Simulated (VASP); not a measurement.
# NiO2 (Cm) in VASP: single point with PBEsol

Aim: the single point of NiO2 with PBEsol.

Everything below comes from runs of VASP 6.6.1. Logs are shortened: lines on timing, memory, paths and dates and some standing lists are left out, and cuts for length are marked.

### 1 The cell of the first run

The structure is monoclinic, space group Cm (No. 8). Conventional cell: a = 9.646 Å, b = 5.569 Å, c = 6.860 Å, α = 90.00°, β = 134.67°, γ = 90.00°. Ni (site symmetry m) has 6 O at 1.83 to 1.88 Å within 2.4 Å. Within 2.5 Å of Ni (site symmetry 1) lie 6 O at 1.86 Å. Ni (site symmetry m) has 6 O at 1.86 Å within 2.5 Å. O (site symmetry 1) has 3 Ni at 1.83 to 1.86 Å and 3 O at 2.46 Å within 2.5 Å. O (site symmetry m) has 3 Ni at 1.86 Å and 3 O at 2.46 Å within 2.5 Å. O (site symmetry m) has 3 Ni at 1.83 to 1.86 Å and 3 O at 2.46 Å within 2.5 Å. O (site symmetry m) has 3 Ni at 1.86 to 1.88 Å and 3 O at 2.46 Å within 2.5 Å. Within 2.5 Å of O (site symmetry 1) lie 3 Ni at 1.86 to 1.88 Å and 3 O at 2.46 Å.

### 2 Single point, PBEsol (atom 1 (Ni) moved +0.050 Å along Cartesian [0 0 1])

Input file INCAR:

```
PREC = Accurate ; ENCUT = 600
EDIFF = 1E-6 ; ISMEAR = 0
SIGMA = 0.05 ; LREAL = F
LASPH = T ; NELM = 120
ALGO = Normal ; ISIF = 2
LWAVE = F ; LCHARG = F
GGA = PS ; NBANDS = 56
GGA_COMPAT = F
```

Input file KPOINTS:

```
Automatic mesh
0
Gamma
  6 6 6
```

Input file POSCAR:

```
NiO2
1.0
   -5.5690515100      0.0000000000      0.0000000000
   -2.7845257550      4.8229400826      0.0000000000
   -2.7845257550      0.0000000000     -4.8789139732
Ni O
4 8
Direct
    0.7551240912      0.0000000000      0.4897518177
    0.7500000000      0.5000000000      0.5000000000
    0.2500000000      0.0000000000      0.5000000000
    0.2500000000      0.5000000000      0.5000000000
    0.5122706756      0.1666666667      0.3087919821
    0.5122706756      0.6666666667      0.3087919821
    0.0122706756      0.1666666667      0.3087919821
    0.0122706756      0.6666666667      0.3087919821
    0.4877293244      0.3333333333      0.6912080179
    0.4877293244      0.8333333333      0.6912080179
    0.9877293244      0.3333333333      0.6912080179
    0.9877293244      0.8333333333      0.6912080179
```

Potentials or basis: VASP PAW PBE potentials, release 64 (Ni, O).

The run is started by

```bash
> cat potpaw_PBE.64/Ni/POTCAR potpaw_PBE.64/O/POTCAR > POTCAR
> mpirun -np 1 vasp_std > vasp.out
```

OUTCAR:

```text
PREC = Accurate
   ENCUT = 600
   EDIFF = 1E-6
   ISMEAR = 0
   LREAL = F
   LASPH = T
   NELM = 120
   ISIF = 2
   GGA = PS

 ion  position               nearest neighbor table
   1  0.755  0.000  0.490-   8 1.83   7 1.83   5 1.83   9 1.88  12 1.88  10 1.88   3 2.78   2 2.78
                             4 2.78   2 2.78   4 2.78   3 2.78
   2  0.750  0.500  0.500-   7 1.86  10 1.86   6 1.86  11 1.86   8 1.86   9 1.86   3 2.78   3 2.78
                             4 2.78   4 2.78   1 2.78   1 2.78
   3  0.250  0.000  0.500-   6 1.86  11 1.86  10 1.86   7 1.86   5 1.86  12 1.86   4 2.78   2 2.78
                             4 2.78   2 2.78   1 2.78   1 2.78
   4  0.250  0.500  0.500-   5 1.86  12 1.86   9 1.86   8 1.86  11 1.86   6 1.86   3 2.78   3 2.78
                             2 2.78   2 2.78   1 2.78   1 2.78
   5  0.512  0.167  0.309-   1 1.83   4 1.86   3 1.86
   6  0.512  0.667  0.309-   3 1.86   2 1.86   4 1.86
   7  0.012  0.167  0.309-   1 1.83   2 1.86   3 1.86
   8  0.012  0.667  0.309-   1 1.83   4 1.86   2 1.86
   9  0.488  0.333  0.691-   4 1.86   2 1.86   1 1.88
  10  0.488  0.833  0.691-   2 1.86   3 1.86   1 1.88
  11  0.988  0.333  0.691-   3 1.86   2 1.86   4 1.86
  12  0.988  0.833  0.691-   4 1.86   3 1.86   1 1.88

  LATTYP: Found a face centered orthorhombic cell.
 ALAT       =     5.5690515100
 B/A-ratio  =     1.7320508076
 C/A-ratio  =     1.7521525755

  Lattice vectors:

 A1 = (   0.0000000000,   4.8229400826,  -4.8789139732)
 A2 = (  -2.7845257550,   0.0000000000,  -4.8789139732)
 A3 = (  -2.7845257550,   4.8229400826,   0.0000000000)

Analysis of symmetry for initial positions (statically):
=====================================================================
 Subroutine PRICEL returns:
 Original cell was already a primitive cell.

 Routine SETGRP: Setting up the symmetry group for a
 face centered orthorhombic supercell.

 Subroutine GETGRP returns: Found  2 space group operations
 (whereof  2 operations were pure point group operations)
 out of a pool of  8 trial point group operations.

The static configuration has the point symmetry C_1h.

Analysis of symmetry for dynamics (positions and initial velocities):
=====================================================================
 Subroutine PRICEL returns:
 Original cell was already a primitive cell.

 Routine SETGRP: Setting up the symmetry group for a
 face centered orthorhombic supercell.

 Subroutine GETGRP returns: Found  2 space group operations
 (whereof  2 operations were pure point group operations)
 out of a pool of  8 trial point group operations.

The dynamic configuration has the point symmetry C_1h.

 Subroutine INISYM returns: Found  2 space group operations
 (whereof  2 operations are pure point group operations),
 and found     1 'primitive' translations

----------------------------------------------------------------------------------------

                                     Primitive cell

  volume of cell :     131.0437

  direct lattice vectors                    reciprocal lattice vectors
    -5.569051510  0.000000000  0.000000000    -0.179563791 -0.103671203  0.102481823
    -2.784525755  4.822940083  0.000000000     0.000000000  0.207342406  0.000000000
    -2.784525755  0.000000000 -4.878913973     0.000000000  0.000000000 -0.204963647

  length of vectors
     5.569051510  5.569051510  5.617596037     0.231286397  0.207342406  0.204963647

  position of ions in fractional coordinates (direct lattice)
     0.755124091  0.000000000  0.489751818
     0.750000000  0.500000000  0.500000000
     0.250000000  0.000000000  0.500000000
     0.250000000  0.500000000  0.500000000
     0.512270676  0.166666667  0.308791982
     0.512270676  0.666666667  0.308791982
     0.012270676  0.166666667  0.308791982
     0.012270676  0.666666667  0.308791982
     0.487729324  0.333333333  0.691208018
     0.487729324  0.833333333  0.691208018
     0.987729324  0.333333333  0.691208018
     0.987729324  0.833333333  0.691208018

  ion indices of the primitive-cell ions
   primitive index   ion index
                 1           1
                 2           2
                 3           3
                 4           4
                 5           5
                 6           6
                 7           7
                 8           8
                 9           9
                10          10
                11          11
                12          12

----------------------------------------------------------------------------------------

 KPOINTS: Automatic mesh

Automatic generation of k-mesh.
 Grid dimensions read from file:
 generate k-points for:    6    6    6

 Generating k-lattice:

  Cartesian coordinates                     Fractional coordinates (reciprocal lattice)
    -0.029927298 -0.017278534  0.017080304     0.166666667  0.000000000  0.000000000
     0.000000000  0.034557068  0.000000000     0.000000000  0.166666667  0.000000000
     0.000000000  0.000000000 -0.034160608     0.000000000  0.000000000  0.166666667

  Length of vectors
     0.038547733  0.034557068  0.034160608

  Shift w.r.t. Gamma in fractional coordinates (k-lattice)
     0.000000000  0.000000000  0.000000000

 Subroutine IBZKPT returns following result:
 ===========================================

 Found     68 irreducible k-points:

 Following reciprocal coordinates:
            Coordinates               Weight
  0.000000  0.000000  0.000000      1.000000
  0.166667  0.000000 -0.000000      4.000000
 -0.166667 -0.166667  0.000000      4.000000
  0.333333  0.000000  0.000000      4.000000
 -0.333333 -0.333333  0.000000      4.000000
  0.500000  0.000000  0.000000      2.000000
[... 16 lines left out ...]
  0.500000  0.000000  0.166667      4.000000
  0.500000  0.500000 -0.166667      4.000000
 [... further k-points ...]
   k-points           NKPTS =     68   k-points in BZ     NKDIM =     68   number of bands    NBANDS=     56
   number of dos      NEDOS =    301   number of ions     NIONS =     12
   total plane-waves  NPLWV = 110592
   dimension x,y,z NGX =    48 NGY =   48 NGZ =   48
   dimension x,y,z NGXF=    96 NGYF=   96 NGZF=   96
   ions per type =               4   8
   NGX,Y,Z   is equivalent  to a cutoff of  14.33, 14.33, 14.21 a.u.
   NGXF,Y,Z  is equivalent  to a cutoff of  28.66, 28.66, 28.41 a.u.
 SYSTEM =  unknown system
   PREC   = accura    normal or accurate (medium, high low for compatibility)
   ISTART =      0    job   : 0-new  1-cont  2-samecut
   ICHARG =      2    charge: 1-file 2-atom 10-const
   ISPIN  =      1    spin polarized calculation?
   LNONCOLLINEAR =      F non collinear calculations
   LSORBIT =      F    spin-orbit coupling
   LASPH  =      T    aspherical Exc in radial PAW
   ENCUT  =  600.0 eV  44.10 Ry    6.64 a.u.  11.12 11.12 11.22*2*pi/ulx,y,z
   NELM   =    120;   NELMIN=  2; NELMDL= -5     # of ELM steps
   EDIFF  = 0.1E-05   stopping-criterion for ELM
   LREAL  =      F    real-space projection
   EDIFFG = 0.1E-04   stopping-criterion for IOM
   NSW    =      0    number of steps for IOM
   IBRION =     -1    ionic relax: 0-MD 1-quasi-New 2-CG
   NFREE  =      0    steps in history (QN), initial steepest desc. (CG)
   ISIF   =      2    stress and relaxation
   ISYM   =      2    0-nonsym 1-usesym 2-fastsym
   POTIM  = 0.5000    time-step for ionic-motion
   TEBEG  =    0.0;   TEEND  =   0.0 temperature during run
   PSTRESS=    0.0 pullay stress
   NELECT =      88.0000    total number of electrons
   NUPDOWN=      -1.0000    fix difference up-down
   EMIN   =  10.00;   EMAX   =-10.00  energy-range for DOS
   EFERMI =   0.00;   METHOD = LEGACY
   ISMEAR =     0;   SIGMA  =   0.05  broadening in eV -4-tet -1-fermi 0-gaus
   EFERMI_NEDOS =   21; number of points for ismear=-14 and -15
   IALGO  =     38    algorithm
   IMIX   =      4    mixing-type and parameters
     AMIX     =   0.40;   BMIX     =  1.00
     AMIX_MAG =   1.60;   BMIX_MAG =  1.00
  volume/ion in A,a.u.               =      10.92        73.69
  Fermi-wavevector in a.u.,A,eV,Ry     =   1.433608  2.709126 27.963113  2.055231
  Thomas-Fermi vector in A             =   2.553107
   LORBIT       =      0    0 simple, 1 ext, 2 COOP (PROOUT), +10 PAW based schemes
   GGA     = PS    functional components
   LHFCALC =     F    Hartree Fock is set to
   AEXX    =    0.0000 exact exchange contribution
   IVDW    =     0    specifies the selected vdW correction
   LEPSILON=     F    determine dielectric tensor
   LRPA    =     F    only Hartree local field effects (RPA)
 non-spin polarized calculation
 Gauss-broadening in eV      SIGMA  =   0.05
  energy-cutoff  :      600.00
  volume of cell :      131.04
 maximum number of plane-waves:      4391
 NGX is ok and might be reduce to    48
   NGX = 23   NGY = 23   NGZ = 23

 number of electron      88.0000006 magnetization

 Free energy of the ion-electron system (eV)
  ---------------------------------------------------
  ext. energy  EPLUGINS =         0.00000000
  ---------------------------------------------------
  free energy    TOTEN  =       -75.01896766 eV

  energy without entropy =      -75.01896766  energy(sigma->0) =      -75.01896766

 E-fermi :   2.3851     XC(G=0): -10.6061

 val. band max:        2.1433288345   @ k =  -0.3333  -0.1667   0.3333
 cond. band min:       3.1465402444   @ k =   0.5000   0.5000   0.0000
 fundamental gap:      1.0032114099
 Fermi energy:         2.3851498553

 k-point     1 :       0.0000    0.0000    0.0000
  band No.  band energies     occupation
      1     -17.5514      2.00000
      2     -15.5971      2.00000
      3     -15.5862      2.00000
      4     -15.5585      2.00000
      5     -15.4681      2.00000
      6     -15.4381      2.00000
[... 1405 lines left out ...]
     55      14.0751      0.00000
     56      14.4626      0.00000

 [... further k-points ...]

------------------------ aborting loop because EDIFF is reached ----------------------------------------

  FORCE on cell =-STRESS in cart. coord.  units (eV):
  Direction    XX          YY          ZZ          XY          YZ          ZX
  --------------------------------------------------------------------------------------
  -------------------------------------------------------------------------------------
  Total        0.6045631      0.6072212      0.1970265      0.0000000     -0.0001486      0.0000000
  in kB        7.3915571      7.4240559      2.4089016      0.0000000     -0.0018166      0.0000000
  external PRESSURE =       5.7415049 kB  Pullay stress =       0.0000000 kB

 VOLUME and BASIS-vectors are now :
 -----------------------------------------------------------------------------
  energy-cutoff  :      600.00
  volume of cell :      131.04
      direct lattice vectors                 reciprocal lattice vectors
    -5.569051510  0.000000000  0.000000000    -0.179563791 -0.103671203  0.102481823
    -2.784525755  4.822940083  0.000000000     0.000000000  0.207342406  0.000000000
    -2.784525755  0.000000000 -4.878913973     0.000000000  0.000000000 -0.204963647

 POSITION                                       TOTAL-FORCE (eV/Angst)
 -----------------------------------------------------------------------------------
     -5.56905      0.00000     -2.38946        -0.000000      0.002392     -1.481718
     -6.96131      2.41147     -2.43946         0.020815      0.009642     -0.046242
     -2.78453      0.00000     -2.43946        -0.000000     -0.021659     -0.041369
     -4.17679      2.41147     -2.43946        -0.020815      0.009642     -0.046242
     -4.17679      0.80382     -1.50657         0.203438      0.118411      0.344912
     -5.56905      3.21529     -1.50657        -0.000000     -0.000945      0.051889
     -1.39226      0.80382     -1.50657        -0.203438      0.118411      0.344912
     -2.78453      3.21529     -1.50657         0.000000     -0.235916      0.347081
     -5.56905      1.60765     -3.37234        -0.000000     -0.194734      0.200367
     -6.96131      4.01912     -3.37234        -0.167832      0.097842      0.198251
     -8.35358      1.60765     -3.37234        -0.000000     -0.000927     -0.070093
     -9.74584      4.01912     -3.37234         0.167832      0.097842      0.198251
 -----------------------------------------------------------------------------------
    total drift:                                0.000000     -0.000003      0.001028

  FREE ENERGIE OF THE ION-ELECTRON SYSTEM (eV)
  ---------------------------------------------------
  free  energy   TOTEN  =       -75.0189676577 eV

  energy  without entropy=      -75.0189676577  energy(sigma->0) =      -75.01896766
```

It took 13 min on 1 thread of Intel Xeon 8259CL, shared host; peak memory 0.61 GiB.

Results:

```
Free energy            : -75.0190 eV
Pressure               : 0.6 GPa
Largest force          : 1.482 eV/Å
Band gap on the k mesh : 1.00 eV
```

Forces in eV/Å, atoms in the order of the input:
```
Ni   0.000  0.002 -1.482
Ni   0.021  0.010 -0.046
Ni   0.000 -0.022 -0.041
Ni  -0.021  0.010 -0.046
O    0.203  0.118  0.345
O    0.000 -0.001  0.052
O   -0.203  0.118  0.345
O    0.000 -0.236  0.347
O    0.000 -0.195  0.200
O   -0.168  0.098  0.198
O    0.000 -0.001 -0.070
O    0.168  0.098  0.198
```

Caveat: the cell differs from its parent crystal (atom 1 (Ni) moved +0.050 Å along Cartesian [0 0 1]); the PAW data sets were made with another functional, which shifts forces and pressure a little; the run has no spin polarisation.
